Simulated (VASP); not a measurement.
Write the native input for VASP 6.6.1 that does the following.

```yaml
Task: single point
Functional: PBE
Potentials_or_basis: VASP PAW PBE potentials, release 64 (Cu, Sn_d, O)
Cutoff: 600 eV
k_mesh: 4 × 4 × 6
Occupations: gaussian, width 0.1 eV
Spin: collinear spin
Starting_moments: "[1.0, -1.0, 0.0, 0.0] μB"
Dipole_correction: no
Further_INCAR_settings: ALGO = Normal; EDIFF = 1e-06; NBANDS = 33
```

The structure of Cu2SnO lies in POSCAR:

```
Cu2SnO
1.0
    4.9505508325      0.0000000000      0.0000000000
    0.0000000000      4.9505511020      0.0000000000
    0.0000000000      0.0000000000      2.7089509277
Cu Sn O
2 1 1
Direct
    0.5000000000      0.0000000000      0.0000000000
    0.0000000000      0.5000000000      0.0000000000
    0.0000000000      0.0000000000      0.0000000000
    0.5000000000      0.5000000000      0.5000000000
```

The cell was generated, and may not be a known phase.

The input as run:

INCAR

```
PREC     = Accurate       # precision mode
ENCUT    = 600            # plane-wave cutoff, eV
EDIFF    = 1E-6           # SCF threshold, eV
ISMEAR   = 0              # smearing method
SIGMA    = 0.1            # smearing width, eV
LREAL    = False          # projectors in reciprocal space
LASPH    = True           # aspherical terms in the spheres
NELM     = 200            # most SCF steps
ALGO     = Normal         # electronic algorithm
ISIF     = 2              # what is computed and relaxed
LWAVE    = False          # write WAVECAR
LCHARG   = False          # write CHGCAR
ISPIN    = 2              # spin polarisation
MAGMOM   = 1 -1 0 0       # initial moments
LORBIT   = 11             # projections on sites
LMAXMIX  = 4              # l up to which the mixer works
GGA      = PE             # functional
NBANDS   = 33             # bands
GGA_COMPAT= False
```

KPOINTS

```
Automatic mesh
0
Gamma
  4 4 6
```

Potentials or basis: VASP PAW PBE potentials, release 64 (Cu, Sn_d, O).

Command:

```sh
$ cat potpaw_PBE.64/Cu/POTCAR potpaw_PBE.64/Sn_d/POTCAR potpaw_PBE.64/O/POTCAR > POTCAR
$ mpirun -np 1 vasp_std > vasp.out
```

It gave:

| Item | Value |
| --- | --- |
| Pressure | 0.2 GPa |
| Band gap on the k mesh | zero (filled and empty bands overlap) |
| Net moment | 0.00 μB per cell |
| Valence electrons inside the program's atomic spheres | Cu 9.83; Sn 12.52; O 4.68 |

Caveat: the k points lie up to 0.39 Å⁻¹ apart, too coarse for converged energies and pressures of a metal; spin-orbit coupling is left out, which moves the levels of the heavy elements.

Wall time 3.8 min on 1 thread of Oxide Virtual Turin-like Processor, with other jobs on the host, peak memory 0.25 GiB.
